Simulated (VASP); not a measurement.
# BaCo (P1) in VASP: single point with PBE

Aim: the single point of BaCo with PBE.

Everything below comes from runs of VASP 6.6.1. Logs are shortened: lines on timing, memory, paths and dates and some standing lists are left out, and cuts for length are marked.

### Step 1. The cell of the first run

The typed cell holds 2 atoms: a = 3.272 Å, b = 3.255 Å, c = 5.131 Å, α = 92.56°, β = 90.90°, γ = 119.35°.

### Step 2. Single point, PBE

INCAR reads:

```
PREC = Accurate ; ENCUT = 600
EDIFF = 1E-6 ; ISMEAR = -1
SIGMA = 0.15 ; LREAL = F
LASPH = T ; NELM = 120
ALGO = Normal ; ISIF = 2
LWAVE = F ; LCHARG = F
GGA = PE ; NBANDS = 16
GGA_COMPAT = F
```

KPOINTS reads:

```
Automatic mesh
0
Gamma
  3 3 2
  0 0 0.5
```

POSCAR reads:

```
BaCo
1.0
    0.8233175313     -2.4008772678     -2.0649092687
   -1.2836317158     -0.7551958990      2.8945376717
   -4.6179481790      0.4159599346     -2.1969399097
Ba Co
1 1
Direct
    0.5983540000      0.8460980000      0.9341280000
    1.0859560000      1.6045300000      1.5337520000
```

Potentials or basis: VASP PAW PBE potentials, release 64 (Ba_sv, Co).

On the command line:

```console
cat potpaw_PBE.64/Ba_sv/POTCAR potpaw_PBE.64/Co/POTCAR > POTCAR
mpirun -np 1 vasp_std > vasp.out
```

OUTCAR:

```text
PREC = Accurate
   ENCUT = 600
   EDIFF = 1E-6
   ISMEAR = -1
   LREAL = F
   LASPH = T
   NELM = 120
   ISIF = 2
   GGA = PE

 ion  position               nearest neighbor table
   1  0.598  0.846  0.934-   2 2.47   2 2.93   2 3.09   2 3.46   2 3.66   2 3.73
   2  0.086  0.605  0.534-   1 2.47   1 2.93   1 3.09   1 3.46   1 3.66   1 3.73

  LATTYP: Found a triclinic cell.
 ALAT       =     3.2955986208
 B/A-ratio  =     0.9928360926
 C/A-ratio  =     1.5568615210
 COS(alpha) =     0.0157390138
 COS(beta)  =     0.0597158373
 COS(gamma) =     0.5086867425

  Lattice vectors:

 A1 = (  -0.4603141845,  -3.1560731668,   0.8296284030)
 A2 = (   0.8233175313,  -2.4008772678,  -2.0649092687)
 A3 = (   4.6179481790,  -0.4159599346,   2.1969399097)

Analysis of symmetry for initial positions (statically):
=====================================================================
 Subroutine PRICEL returns:
 Original cell was already a primitive cell.

 Routine SETGRP: Setting up the symmetry group for a
 triclinic supercell.

 Subroutine GETGRP returns: Found  1 space group operations
 (whereof  1 operations were pure point group operations)
 out of a pool of  2 trial point group operations.

The static configuration has the point symmetry C_1 .

Analysis of symmetry for dynamics (positions and initial velocities):
=====================================================================
 Subroutine PRICEL returns:
 Original cell was already a primitive cell.

 Routine SETGRP: Setting up the symmetry group for a
 triclinic supercell.

 Subroutine GETGRP returns: Found  1 space group operations
 (whereof  1 operations were pure point group operations)
 out of a pool of  2 trial point group operations.

The dynamic configuration has the point symmetry C_1 .

 Subroutine INISYM returns: Found  1 space group operations
 (whereof  1 operations are pure point group operations),
 and found     1 'primitive' translations

----------------------------------------------------------------------------------------

                                     Primitive cell

  volume of cell :      47.5412

  direct lattice vectors                    reciprocal lattice vectors
     0.823317531 -2.400877268 -2.064909269     0.009572916 -0.340480935 -0.084587501
    -1.283631716 -0.755195899  2.894537672    -0.129014352 -0.238622773  0.226007128
    -4.617948179  0.415959935 -2.196939910    -0.178978088  0.005625840 -0.077903059

  length of vectors
     3.271989257  3.255208067  5.130790682     0.350961469  0.353078961  0.195278500

  position of ions in fractional coordinates (direct lattice)
     0.598354000  0.846098000  0.934128000
     0.085956000  0.604530000  0.533752000

  ion indices of the primitive-cell ions
   primitive index   ion index
                 1           1
                 2           2

----------------------------------------------------------------------------------------

 KPOINTS: Automatic mesh

Automatic generation of k-mesh.
 Grid dimensions read from file:
 generate k-points for:    3    3    2

 Generating k-lattice:

  Cartesian coordinates                     Fractional coordinates (reciprocal lattice)
     0.003190972 -0.113493645 -0.028195834     0.333333333  0.000000000  0.000000000
    -0.043004784 -0.079540924  0.075335709    -0.000000000  0.333333333 -0.000000000
    -0.089489044  0.002812920 -0.038951530     0.000000000  0.000000000  0.500000000

  Length of vectors
     0.116987156  0.117692987  0.097639250

  Shift w.r.t. Gamma in fractional coordinates (k-lattice)
     0.000000000  0.000000000  0.500000000

 Subroutine IBZKPT returns following result:
 ===========================================

 Found      9 irreducible k-points:

 Following reciprocal coordinates:
            Coordinates               Weight
  0.000000 -0.000000  0.250000      2.000000
  0.333333 -0.000000  0.250000      2.000000
 -0.333333 -0.000000  0.250000      2.000000
 -0.000000  0.333333  0.250000      2.000000
  0.333333  0.333333  0.250000      2.000000
 -0.333333  0.333333  0.250000      2.000000
  0.000000 -0.333333  0.250000      2.000000
  0.333333 -0.333333  0.250000      2.000000
 -0.333333 -0.333333  0.250000      2.000000
   k-points           NKPTS =      9   k-points in BZ     NKDIM =      9   number of bands    NBANDS=     16
   number of dos      NEDOS =    301   number of ions     NIONS =      2
   total plane-waves  NPLWV =  32928
   dimension x,y,z NGX =    28 NGY =   28 NGZ =   42
   dimension x,y,z NGXF=    56 NGYF=   56 NGZF=   84
   ions per type =               1   1
   NGX,Y,Z   is equivalent  to a cutoff of  14.23, 14.30, 13.61 a.u.
   NGXF,Y,Z  is equivalent  to a cutoff of  28.45, 28.60, 27.22 a.u.
 SYSTEM =  unknown system
   PREC   = accura    normal or accurate (medium, high low for compatibility)
   ISTART =      0    job   : 0-new  1-cont  2-samecut
   ICHARG =      2    charge: 1-file 2-atom 10-const
   ISPIN  =      1    spin polarized calculation?
   LNONCOLLINEAR =      F non collinear calculations
   LSORBIT =      F    spin-orbit coupling
   LASPH  =      T    aspherical Exc in radial PAW
   ENCUT  =  600.0 eV  44.10 Ry    6.64 a.u.   6.53  6.50 10.25*2*pi/ulx,y,z
   NELM   =    120;   NELMIN=  2; NELMDL= -5     # of ELM steps
   EDIFF  = 0.1E-05   stopping-criterion for ELM
   LREAL  =      F    real-space projection
   EDIFFG = 0.1E-04   stopping-criterion for IOM
   NSW    =      0    number of steps for IOM
   IBRION =     -1    ionic relax: 0-MD 1-quasi-New 2-CG
   NFREE  =      0    steps in history (QN), initial steepest desc. (CG)
   ISIF   =      2    stress and relaxation
   ISYM   =      2    0-nonsym 1-usesym 2-fastsym
   POTIM  = 0.5000    time-step for ionic-motion
   TEBEG  =    0.0;   TEEND  =   0.0 temperature during run
   PSTRESS=    0.0 pullay stress
   NELECT =      19.0000    total number of electrons
   NUPDOWN=      -1.0000    fix difference up-down
   EMIN   =  10.00;   EMAX   =-10.00  energy-range for DOS
   EFERMI =   0.00;   METHOD = LEGACY
   ISMEAR =    -1;   SIGMA  =   0.15  broadening in eV -4-tet -1-fermi 0-gaus
   EFERMI_NEDOS =   21; number of points for ismear=-14 and -15
   IALGO  =     38    algorithm
   IMIX   =      4    mixing-type and parameters
     AMIX     =   0.40;   BMIX     =  1.00
     AMIX_MAG =   1.60;   BMIX_MAG =  1.00
  volume/ion in A,a.u.               =      23.77       160.41
  Fermi-wavevector in a.u.,A,eV,Ry     =   1.205876  2.278775 19.784722  1.454136
  Thomas-Fermi vector in A             =   2.341559
   LORBIT       =      0    0 simple, 1 ext, 2 COOP (PROOUT), +10 PAW based schemes
   GGA     = PE    functional components
   LHFCALC =     F    Hartree Fock is set to
   AEXX    =    0.0000 exact exchange contribution
   IVDW    =     0    specifies the selected vdW correction
   LEPSILON=     F    determine dielectric tensor
   LRPA    =     F    only Hartree local field effects (RPA)
 non-spin polarized calculation
  energy-cutoff  :      600.00
  volume of cell :       47.54
 maximum number of plane-waves:      1606
 NGX is ok and might be reduce to    28
   NGX = 13   NGY = 13   NGZ = 21

 number of electron      19.0000000 magnetization

 Free energy of the ion-electron system (eV)
  ---------------------------------------------------
  ext. energy  EPLUGINS =         0.00000000
  ---------------------------------------------------
  free energy    TOTEN  =        -6.28345998 eV

  energy without entropy =       -6.03081403  energy(sigma->0) =       -6.15713700

 E-fermi :   4.5250     XC(G=0): -10.3051

 val. band max:        4.4220909295   @ k =   0.3333  -0.0000   0.2500
 cond. band min:       4.9823081014   @ k =  -0.3333  -0.0000   0.2500
 fundamental gap:      0.5602171720
 Fermi energy:         4.5249642314

 k-point     1 :       0.0000   -0.0000    0.2500
  band No.  band energies     occupation
      1     -23.7911      2.00000
      2      -9.1626      2.00000
      3      -6.8572      2.00000
      4      -6.7249      2.00000
      5       1.3477      2.00000
      6       3.1218      1.99983
[... 8 lines left out ...]
     15      12.2581      0.00000
     16      12.5590      0.00000

 k-point     2 :       0.3333   -0.0000    0.2500
  band No.  band energies     occupation
      1     -23.1865      2.00000
      2     -10.0046      2.00000
      3      -8.5083      2.00000
      4      -7.4521      2.00000
      5       2.3916      2.00000
      6       3.0633      1.99988
[... 8 lines left out ...]
     15      11.0690      0.00000
     16      12.4957      0.00000

 k-point     3 :      -0.3333   -0.0000    0.2500
  band No.  band energies     occupation
      1     -23.1875      2.00000
      2      -9.9985      2.00000
      3      -8.4909      2.00000
      4      -7.4528      2.00000
      5       2.5242      2.00000
      6       3.0518      1.99989
[... 8 lines left out ...]
     15      11.3307      0.00000
     16      12.4838      0.00000

 k-point     4 :      -0.0000    0.3333    0.2500
  band No.  band energies     occupation
      1     -23.1768      2.00000
      2      -9.9225      2.00000
      3      -8.5192      2.00000
      4      -7.5471      2.00000
      5       2.6888      1.99999
      6       2.9204      1.99995
[... 8 lines left out ...]
     15      11.0481      0.00000
     16      12.5078      0.00000

 k-point     5 :       0.3333    0.3333    0.2500
  band No.  band energies     occupation
      1     -22.8200      2.00000
      2      -9.8704      2.00000
      3      -9.7723      2.00000
      4      -8.1094      2.00000
      5       3.0660      1.99988
      6       3.2878      1.99948
[... 8 lines left out ...]
     15      10.9335      0.00000
     16      11.2739      0.00000

 k-point     6 :      -0.3333    0.3333    0.2500
  band No.  band energies     occupation
      1     -23.1560      2.00000
      2      -9.9519      2.00000
      3      -8.4899      2.00000
      4      -7.6067      2.00000
      5       2.4894      2.00000
      6       2.9038      1.99996
[... 8 lines left out ...]
     15      11.0164      0.00000
     16      12.3979      0.00000

 k-point     7 :       0.0000   -0.3333    0.2500
  band No.  band energies     occupation
      1     -23.1776      2.00000
      2      -9.9194      2.00000
      3      -8.4969      2.00000
      4      -7.5479      2.00000
      5       2.4918      2.00000
      6       2.8295      1.99998
[... 8 lines left out ...]
     15      11.1662      0.00000
     16      12.4743      0.00000

 k-point     8 :       0.3333   -0.3333    0.2500
  band No.  band energies     occupation
      1     -23.1559      2.00000
      2      -9.9550      2.00000
      3      -8.4907      2.00000
      4      -7.6052      2.00000
      5       2.6510      1.99999
      6       2.9905      1.99993
[... 8 lines left out ...]
     15      11.0974      0.00000
     16      12.4738      0.00000

 k-point     9 :      -0.3333   -0.3333    0.2500
  band No.  band energies     occupation
      1     -22.8199      2.00000
      2      -9.8694      2.00000
      3      -9.7736      2.00000
      4      -8.1115      2.00000
      5       3.0711      1.99988
      6       3.2936      1.99946
[... 8 lines left out ...]
     15      10.7347      0.00000
     16      11.3515      0.00000

------------------------ aborting loop because EDIFF is reached ----------------------------------------

  FORCE on cell =-STRESS in cart. coord.  units (eV):
  Direction    XX          YY          ZZ          XY          YZ          ZX
  --------------------------------------------------------------------------------------
  -------------------------------------------------------------------------------------
  Total        0.9138577      2.7770125      2.3242640      0.1670553      0.6364068     -0.4747465
  in kB       30.7977244     93.5875098     78.3295295      5.6298946     21.4474095    -15.9993294
  external PRESSURE =      67.5715879 kB  Pullay stress =       0.0000000 kB

 VOLUME and BASIS-vectors are now :
 -----------------------------------------------------------------------------
  energy-cutoff  :      600.00
  volume of cell :       47.54
      direct lattice vectors                 reciprocal lattice vectors
     0.823317531 -2.400877268 -2.064909269     0.009572916 -0.340480935 -0.084587501
    -1.283631716 -0.755195899  2.894537672    -0.129014352 -0.238622773  0.226007128
    -4.617948179  0.415959935 -2.196939910    -0.178978088  0.005625840 -0.077903059

 POSITION                                       TOTAL-FORCE (eV/Angst)
 -----------------------------------------------------------------------------------
     -4.90720     -1.68698     -0.83871        -1.362783     -0.143897     -0.712819
     -3.17006     -0.44089      0.39972         1.362783      0.143897      0.712819
 -----------------------------------------------------------------------------------
    total drift:                               -0.000961      0.000159     -0.000472

  FREE ENERGIE OF THE ION-ELECTRON SYSTEM (eV)
  ---------------------------------------------------
  free  energy   TOTEN  =        -6.2834599768 eV

  energy  without entropy=       -6.0308140319  energy(sigma->0) =       -6.15713700
```

It took 16 s on 1 thread of Intel Xeon 8481C, shared host; peak memory 0.18 GiB.

What came out:

- Free energy: -6.2835 eV
- Pressure: 6.8 GPa
- Largest force: 1.545 eV/Å
- Band gap on the k mesh: zero (an odd number of electrons rules out a gap without spin polarisation)

Forces on the atoms (eV/Å):
```
Ba  -1.363 -0.144 -0.713
Co   1.363  0.144  0.713
```

Stress tensor (GPa, compression positive):
```
 3.08  0.56 -1.60
 0.56  9.36  2.14
-1.60  2.14  7.83
```

Caveat: the k points lie up to 0.74 Å⁻¹ apart, too coarse for converged energies and pressures of a metal; spin-orbit coupling is left out, which moves the levels of the heavy elements; the run has no spin polarisation; forces of over 1 eV/Å act on the atoms, so gaps and moduli don't describe the material at rest. Spin polarisation is off, so any magnetic state and its effect on volume and gap are missing.

The gap in the log of VASP goes by the Fermi energy; the results here count the filled bands.